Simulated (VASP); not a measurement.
# GeC5N8 (Pm) in VASP: single point with PBE

Aim: the single point of GeC5N8 with PBE.

Everything below comes from runs of VASP 6.6.1. Logs are shortened: lines on timing, memory, paths and dates and some standing lists are left out, and cuts for length are marked.

### 1 The cell of the first run

The structure is monoclinic, space group Pm (No. 6). Conventional cell: a = 6.592 Å, b = 2.526 Å, c = 6.710 Å, α = 90.00°, β = 117.26°, γ = 90.00°. Ge (site symmetry m) has 4 N at 1.74 to 1.81 Å within 2.3 Å. C (site symmetry m) has 4 N at 1.38 to 1.51 Å within 1.8 Å. Within 2.0 Å of C (site symmetry m) lie 4 N at 1.47 to 1.50 Å. C (site symmetry m) has 4 N at 1.44 to 1.53 Å within 1.9 Å. C (site symmetry m) has 4 N at 1.46 to 1.66 Å within 2.0 Å. C (site symmetry m) has 4 N at 1.50 to 1.55 Å within 2.0 Å. Within 2.0 Å of N (site symmetry m) lie 2 C at 1.46 to 1.49 Å and 1 Ge at 1.79 Å. N (site symmetry m) has 3 C at 1.44 to 1.52 Å within 1.9 Å.

### 2 Single point, PBE

Contents of INCAR:

```
ALGO = Normal ; EDIFF = 1E-6
ENCUT = 600 ; GGA = PE
GGA_COMPAT = False ; ISIF = 2
ISMEAR = -1 ; LASPH = True
LCHARG = False ; LREAL = False
LWAVE = False ; NBANDS = 50
NELM = 120 ; PREC = Accurate
SIGMA = 0.02
```

Contents of KPOINTS:

```
k-points
0
Gamma
  4 8 4
```

Contents of POSCAR:

```
GeC5N8
1.0
    6.5903099591      0.0000000000      0.1255647152
    0.0000000000      2.5255643568      0.0000000000
   -3.1864127511      0.0000000000      5.9048159133
Ge C N
1 5 8
Direct
    0.5979062867      0.5000000000      0.8405855157
    0.8364134802      0.0000000000      0.2463744597
    0.7631103783      0.0000000000      0.5687200762
    0.2147119771      0.5000000000      0.4025667838
    0.1520954509      0.5000000000      0.7600576764
    0.4056544188      0.0000000000      0.1771188300
    0.2996612526      0.5000000000      0.6502343835
    0.6626490607      0.0000000000      0.3194729668
    0.6827614065      0.5000000000      0.6200056262
    0.7673218603      0.0000000000      1.0180493410
    0.0164969308      0.0000000000      0.7153300017
    0.9731859533      0.5000000000      0.3367496698
    0.2814215100      0.0000000000      0.3174324736
    0.3466100338      0.5000000000      0.0273021957
```

Potentials or basis: VASP PAW PBE potentials, release 64 (Ge_d, C, N).

On the command line:

```
cat potpaw_PBE.64/Ge_d/POTCAR potpaw_PBE.64/C/POTCAR potpaw_PBE.64/N/POTCAR > POTCAR
mpirun -np 1 vasp_std > vasp.out
```

OUTCAR:

```text
EDIFF = 1E-6
   ENCUT = 600
   GGA = PE
   ISIF = 2
   ISMEAR = -1
   LASPH = True
   LREAL = False
   NELM = 120
   PREC = Accurate

 ion  position               nearest neighbor table
   1  0.598  0.500  0.841-  10 1.74  10 1.74   7 1.79   9 1.81
   2  0.836  0.000  0.246-  10 1.38   8 1.44  12 1.51  12 1.51
   3  0.763  0.000  0.569-   9 1.47   9 1.47   8 1.49  11 1.50
   4  0.215  0.500  0.403-  12 1.44   7 1.49  13 1.53  13 1.53
   5  0.152  0.500  0.760-   7 1.46  11 1.50  11 1.50  14 1.66
   6  0.406  0.000  0.177-  13 1.50   8 1.52  14 1.55  14 1.55
   7  0.300  0.500  0.650-   5 1.46   4 1.49   1 1.79
   8  0.663  0.000  0.319-   2 1.44   3 1.49   6 1.52
   9  0.683  0.500  0.620-   3 1.47   3 1.47   1 1.81
  10  0.767  0.000  0.018-   2 1.38   1 1.74   1 1.74
  11  0.016  0.000  0.715-   5 1.50   5 1.50   3 1.50
  12  0.973  0.500  0.337-   4 1.44   2 1.51   2 1.51
  13  0.281  0.000  0.317-   6 1.50   4 1.53   4 1.53
  14  0.347  0.500  0.027-   6 1.55   6 1.55   5 1.66

  LATTYP: Found a simple monoclinic cell.
 ALAT       =     6.5915060384
 B/A-ratio  =     0.3831543720
 C/A-ratio  =     1.0179312879
 COS(beta)  =    -0.4580459359

  Lattice vectors:

 A1 = (   6.5903099591,   0.0000000000,   0.1255647152)
 A2 = (   0.0000000000,   2.5255643568,   0.0000000000)
 A3 = (  -3.1864127511,   0.0000000000,   5.9048159133)

Analysis of symmetry for initial positions (statically):
=====================================================================
 Subroutine PRICEL returns:
 Original cell was already a primitive cell.

 Routine SETGRP: Setting up the symmetry group for a
 simple monoclinic supercell.

 Subroutine GETGRP returns: Found  2 space group operations
 (whereof  2 operations were pure point group operations)
 out of a pool of  4 trial point group operations.

The static configuration has the point symmetry C_1h.

Analysis of symmetry for dynamics (positions and initial velocities):
=====================================================================
 Subroutine PRICEL returns:
 Original cell was already a primitive cell.

 Routine SETGRP: Setting up the symmetry group for a
 simple monoclinic supercell.

 Subroutine GETGRP returns: Found  2 space group operations
 (whereof  2 operations were pure point group operations)
 out of a pool of  4 trial point group operations.

The dynamic configuration has the point symmetry C_1h.

 Subroutine INISYM returns: Found  2 space group operations
 (whereof  2 operations are pure point group operations),
 and found     1 'primitive' translations

----------------------------------------------------------------------------------------

                                     Primitive cell

  volume of cell :      99.2917

  direct lattice vectors                    reciprocal lattice vectors
     6.590309959  0.000000000  0.125564715     0.150193711  0.000000000  0.081048955
     0.000000000  2.525564357  0.000000000     0.000000000  0.395951106  0.000000000
    -3.186412751  0.000000000  5.904815913    -0.003193839  0.000000000  0.167629800

  length of vectors
     6.591506038  2.525564357  6.709700231     0.170666587  0.395951106  0.167660223

  position of ions in fractional coordinates (direct lattice)
     0.597906287  0.500000000  0.840585516
     0.836413480  0.000000000  0.246374460
     0.763110378  0.000000000  0.568720076
     0.214711977  0.500000000  0.402566784
     0.152095451  0.500000000  0.760057676
     0.405654419  0.000000000  0.177118830
     0.299661253  0.500000000  0.650234383
     0.662649061  0.000000000  0.319472967
     0.682761406  0.500000000  0.620005626
     0.767321860  0.000000000  0.018049341
     0.016496931  0.000000000  0.715330002
     0.973185953  0.500000000  0.336749670
     0.281421510  0.000000000  0.317432474
     0.346610034  0.500000000  0.027302196

  ion indices of the primitive-cell ions
   primitive index   ion index
                 1           1
                 2           2
                 3           3
                 4           4
                 5           5
                 6           6
                 7           7
                 8           8
                 9           9
                10          10
                11          11
                12          12
                13          13
                14          14

----------------------------------------------------------------------------------------

 KPOINTS: k-points

Automatic generation of k-mesh.
 Grid dimensions read from file:
 generate k-points for:    4    8    4

 Generating k-lattice:

  Cartesian coordinates                     Fractional coordinates (reciprocal lattice)
     0.037548428  0.000000000  0.020262239     0.250000000  0.000000000  0.000000000
     0.000000000  0.049493888  0.000000000     0.000000000  0.125000000  0.000000000
    -0.000798460  0.000000000  0.041907450     0.000000000  0.000000000  0.250000000

  Length of vectors
     0.042666647  0.049493888  0.041915056

  Shift w.r.t. Gamma in fractional coordinates (k-lattice)
     0.000000000  0.000000000  0.000000000

 Subroutine IBZKPT returns following result:
 ===========================================

 Found     50 irreducible k-points:

 Following reciprocal coordinates:
            Coordinates               Weight
  0.000000  0.000000  0.000000      1.000000
  0.250000  0.000000 -0.000000      2.000000
  0.500000  0.000000 -0.000000      1.000000
  0.000000  0.125000  0.000000      2.000000
  0.250000  0.125000 -0.000000      4.000000
  0.500000  0.125000 -0.000000      2.000000
[... 16 lines left out ...]
 -0.250000  0.125000  0.250000      4.000000
  0.000000  0.250000  0.250000      4.000000
 [... further k-points ...]
   k-points           NKPTS =     50   k-points in BZ     NKDIM =     50   number of bands    NBANDS=     50
   number of dos      NEDOS =    301   number of ions     NIONS =     14
   total plane-waves  NPLWV =  58320
   dimension x,y,z NGX =    54 NGY =   20 NGZ =   54
   dimension x,y,z NGXF=   108 NGYF=   40 NGZF=  108
   ions per type =               1   5   8
   NGX,Y,Z   is equivalent  to a cutoff of  13.62, 13.17, 13.38 a.u.
   NGXF,Y,Z  is equivalent  to a cutoff of  27.24, 26.33, 26.76 a.u.
 SYSTEM =  unknown system
   PREC   = accura    normal or accurate (medium, high low for compatibility)
   ISTART =      0    job   : 0-new  1-cont  2-samecut
   ICHARG =      2    charge: 1-file 2-atom 10-const
   ISPIN  =      1    spin polarized calculation?
   LNONCOLLINEAR =      F non collinear calculations
   LSORBIT =      F    spin-orbit coupling
   LASPH  =      T    aspherical Exc in radial PAW
   ENCUT  =  600.0 eV  44.10 Ry    6.64 a.u.  13.16  5.04 13.40*2*pi/ulx,y,z
   NELM   =    120;   NELMIN=  2; NELMDL= -5     # of ELM steps
   EDIFF  = 0.1E-05   stopping-criterion for ELM
   LREAL  =      F    real-space projection
   EDIFFG = 0.1E-04   stopping-criterion for IOM
   NSW    =      0    number of steps for IOM
   IBRION =     -1    ionic relax: 0-MD 1-quasi-New 2-CG
   NFREE  =      0    steps in history (QN), initial steepest desc. (CG)
   ISIF   =      2    stress and relaxation
   ISYM   =      2    0-nonsym 1-usesym 2-fastsym
   POTIM  = 0.5000    time-step for ionic-motion
   TEBEG  =    0.0;   TEEND  =   0.0 temperature during run
   PSTRESS=    0.0 pullay stress
   NELECT =      74.0000    total number of electrons
   NUPDOWN=      -1.0000    fix difference up-down
   EMIN   =  10.00;   EMAX   =-10.00  energy-range for DOS
   EFERMI =   0.00;   METHOD = LEGACY
   ISMEAR =    -1;   SIGMA  =   0.02  broadening in eV -4-tet -1-fermi 0-gaus
   EFERMI_NEDOS =   21; number of points for ismear=-14 and -15
   IALGO  =     38    algorithm
   IMIX   =      4    mixing-type and parameters
     AMIX     =   0.40;   BMIX     =  1.00
     AMIX_MAG =   1.60;   BMIX_MAG =  1.00
  volume/ion in A,a.u.               =       7.09        47.86
  Fermi-wavevector in a.u.,A,eV,Ry     =   1.484275  2.804873 29.974620  2.203072
  Thomas-Fermi vector in A             =   2.597832
   LORBIT       =      0    0 simple, 1 ext, 2 COOP (PROOUT), +10 PAW based schemes
   GGA     = PE    functional components
   LHFCALC =     F    Hartree Fock is set to
   AEXX    =    0.0000 exact exchange contribution
   IVDW    =     0    specifies the selected vdW correction
   LEPSILON=     F    determine dielectric tensor
   LRPA    =     F    only Hartree local field effects (RPA)
 non-spin polarized calculation
  energy-cutoff  :      600.00
  volume of cell :       99.29
 maximum number of plane-waves:      3344
 NGX is ok and might be reduce to    54
   NGX = 27   NGY = 11   NGZ = 27

 number of electron      73.9999997 magnetization

 Free energy of the ion-electron system (eV)
  ---------------------------------------------------
  ext. energy  EPLUGINS =         0.00000000
  ---------------------------------------------------
  free energy    TOTEN  =      -107.37384973 eV

  energy without entropy =     -107.37384973  energy(sigma->0) =     -107.37384973

 E-fermi :   8.6849     XC(G=0): -12.3570

 val. band max:        8.2643145165   @ k =   0.0000   0.0000   0.0000
 cond. band min:      10.6861027664   @ k =   0.0000   0.5000   0.0000
 fundamental gap:      2.4217882499
 Fermi energy:         8.6849294879

 k-point     1 :       0.0000    0.0000    0.0000
  band No.  band energies     occupation
      1     -17.3554      2.00000
      2     -16.9613      2.00000
      3     -16.8915      2.00000
      4     -16.8287      2.00000
      5     -16.7935      2.00000
      6     -15.1944      2.00000
[... 41 lines left out ...]
     48      14.9851      0.00000
     49      15.2213      0.00000
[... 1194 lines left out ...]
     48      16.0650      0.00000
     49      16.4957      0.00000

 [... further k-points ...]

 [bands above 49 left out]

------------------------ aborting loop because EDIFF is reached ----------------------------------------

  FORCE on cell =-STRESS in cart. coord.  units (eV):
  Direction    XX          YY          ZZ          XY          YZ          ZX
  --------------------------------------------------------------------------------------
  -------------------------------------------------------------------------------------
  Total       -0.1820140     -0.1792670     -0.2674313      0.0000000      0.0000000     -0.1161416
  in kB       -2.9369883     -2.8926626     -4.3152870      0.0000000      0.0000000     -1.8740679
  external PRESSURE =      -3.3816460 kB  Pullay stress =       0.0000000 kB

 VOLUME and BASIS-vectors are now :
 -----------------------------------------------------------------------------
  energy-cutoff  :      600.00
  volume of cell :       99.29
      direct lattice vectors                 reciprocal lattice vectors
     6.590309959  0.000000000  0.125564715     0.150193711  0.000000000  0.081048955
     0.000000000  2.525564357  0.000000000     0.000000000  0.395951106  0.000000000
    -3.186412751  0.000000000  5.904815913    -0.003193839  0.000000000  0.167629800

 POSITION                                       TOTAL-FORCE (eV/Angst)
 -----------------------------------------------------------------------------------
      1.26194      1.26278      5.03858         0.065441      0.000000      0.024630
      4.72717      0.00000      1.55982         0.014330      0.000000      0.032751
      3.21696      0.00000      3.45401         0.001390      0.000000      0.003870
      0.13227      1.26278      2.40404         0.036998      0.000000     -0.005276
     -1.41950      1.26278      4.50710        -0.015753      0.000000      0.038368
      2.10901      0.00000      1.09679         0.009107      0.000000      0.000161
     -0.09705      1.26278      3.87714         0.071968      0.000000      0.046010
      3.34909      0.00000      1.96963        -0.027060      0.000000     -0.005297
      2.52402      1.26278      3.74675        -0.059540      0.000000      0.051852
      4.99938      0.00000      0.20293        -0.068125      0.000000     -0.156792
     -2.17062      0.00000      4.22596        -0.001929      0.000000     -0.010021
      5.34057      1.26278      2.11064        -0.013281      0.000000     -0.003176
      0.84318      0.00000      1.90972        -0.000397      0.000000      0.003038
      2.19727      1.26278      0.20474        -0.013150      0.000000     -0.020116
 -----------------------------------------------------------------------------------
    total drift:                                0.000092      0.000000      0.000099

  FREE ENERGIE OF THE ION-ELECTRON SYSTEM (eV)
  ---------------------------------------------------
  free  energy   TOTEN  =      -107.3738497296 eV

  energy  without entropy=     -107.3738497295  energy(sigma->0) =     -107.37384973
```

It took 4.3 min on 1 thread of Intel Xeon Platinum 8488C (Sapphire Rapids), shared host; peak memory 0.38 GiB.

Results:

```yaml
Free_energy: -107.3738 eV
Pressure: -0.3 GPa
Largest_force: 0.171 eV/Å
Band_gap_on_the_k_mesh: 2.42 eV (least direct gap 2.52 eV)
```

Forces on the atoms (eV/Å):
```
Ge   0.065  0.000  0.025
C    0.014  0.000  0.033
C    0.001  0.000  0.004
C    0.037  0.000 -0.005
C   -0.016  0.000  0.038
C    0.009  0.000  0.000
N    0.072  0.000  0.046
N   -0.027  0.000 -0.005
N   -0.060  0.000  0.052
N   -0.068  0.000 -0.157
N   -0.002  0.000 -0.010
N   -0.013  0.000 -0.003
N    0.000  0.000  0.003
N   -0.013  0.000 -0.020
```

Levels at points of the mesh, in eV from the valence-band top:
| k point | band 34 | band 35 | band 36 | band 37 | band 38 | band 39 | band 40 | band 41 |
| --- | --- | --- | --- | --- | --- | --- | --- | --- |
| (0.00, 0.00, 0.00) | -1.18 | -0.83 | -0.38 | 0.00 | 2.53 | 2.87 | 3.38 | 3.61 |
| (0.50, 0.00, 0.00) | -1.53 | -0.79 | -0.21 | -0.07 | 2.94 | 3.43 | 3.57 | 3.86 |
| (0.00, 0.50, 0.00) | -2.35 | -2.32 | -1.92 | -1.67 | 2.42 | 2.75 | 3.68 | 5.18 |
| (0.50, 0.50, 0.00) | -2.42 | -2.18 | -1.53 | -1.18 | 2.71 | 2.97 | 3.88 | 4.51 |
| (0.00, 0.00, 0.50) | -1.59 | -0.65 | -0.19 | -0.09 | 3.07 | 3.40 | 3.57 | 3.61 |
| (0.50, 0.00, 0.50) | -1.45 | -0.93 | -0.25 | -0.03 | 2.49 | 3.13 | 3.22 | 3.70 |
| (0.00, 0.50, 0.50) | -2.22 | -1.90 | -1.87 | -1.67 | 2.66 | 3.20 | 3.88 | 4.58 |
| (0.50, 0.50, 0.50) | -2.28 | -1.95 | -1.82 | -1.40 | 2.73 | 2.90 | 4.12 | 4.92 |
